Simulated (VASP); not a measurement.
A run of VASP 6.6.1 is set up as follows.

File POSCAR:

```
Ni3Ge
1.0
    3.4921308755      0.0330371922      0.0133476459
    0.0330371922      3.5189143404     -0.0344976617
    0.0133476459     -0.0344976617      3.5199447481
Ni Ge
3 1
Direct
    0.4739496166      0.0232595574      0.5124385135
   -0.0224428142      0.4625648026      0.4958186937
    0.4663278887      0.5002115001     -0.0363427871
   -0.0032233850      0.0275891387     -0.0046931609
```

INCAR.step1

```
SYSTEM = Ni3Ge
ALGO = Normal
EDIFF = 1E-4
ENCUT = 520
GGA = PE
ISMEAR = 0
LASPH = .TRUE.
LCHARG = .FALSE.
LREAL = .FALSE.
LWAVE = .TRUE.
NBANDS = 30
NELM = 60
PREC = Accurate
SIGMA = 0.1
```

File INCAR.step2:

```
SYSTEM = Ni3Ge
ALGO = Normal
EDIFF = 1E-6
ENCUT = 520
ISIF = 2
ISMEAR = 0
ISTART = 1
LASPH = .TRUE.
LCHARG = .FALSE.
LMIXTAU = .TRUE.
LREAL = .FALSE.
LWAVE = .FALSE.
METAGGA = R2SCAN
NBANDS = 30
NELM = 60
PREC = Accurate
SIGMA = 0.1
```

The input KPOINTS:

```
k-points
0
G
  4 4 4
  0 0 0
```

Potentials or basis: VASP PAW PBE potentials, release 64 (Ni, Ge_d).

Run with:

```bash
$ cat potpaw_PBE.64/Ni/POTCAR potpaw_PBE.64/Ge_d/POTCAR > POTCAR
$ cp INCAR.step1 INCAR
$ mpirun -np 1 vasp_std > vasp.out
$ cp INCAR.step2 INCAR
$ mpirun -np 1 vasp_std > vasp.out
```

Question: Estimate the band gap on the k mesh.

Answer: Zero (bands 22 and 23 overlap by 0.25 eV).

Question: Predict the pressure.

Answer: 11.3 GPa.

Question: Predict the largest force.

Answer: 2.553 eV/Å.

Stress tensor (GPa, compression positive):
```
11.69 -2.00 -1.20
-2.00 11.41  4.10
-1.20  4.10 10.75
```

Caveat: the k points lie up to 0.45 Å⁻¹ apart; the PAW data sets were made with another functional, which shifts forces and pressure a little. Spin polarisation is off, so any magnetic state and its effect on volume and gap are missing.

The r2SCAN single point behind this (4 atoms in its input) needed 4.9 min of wall time on one MPI rank of Intel Xeon Platinum 8259CL (Skylake/Cascade Lake). The host was shared with other jobs.
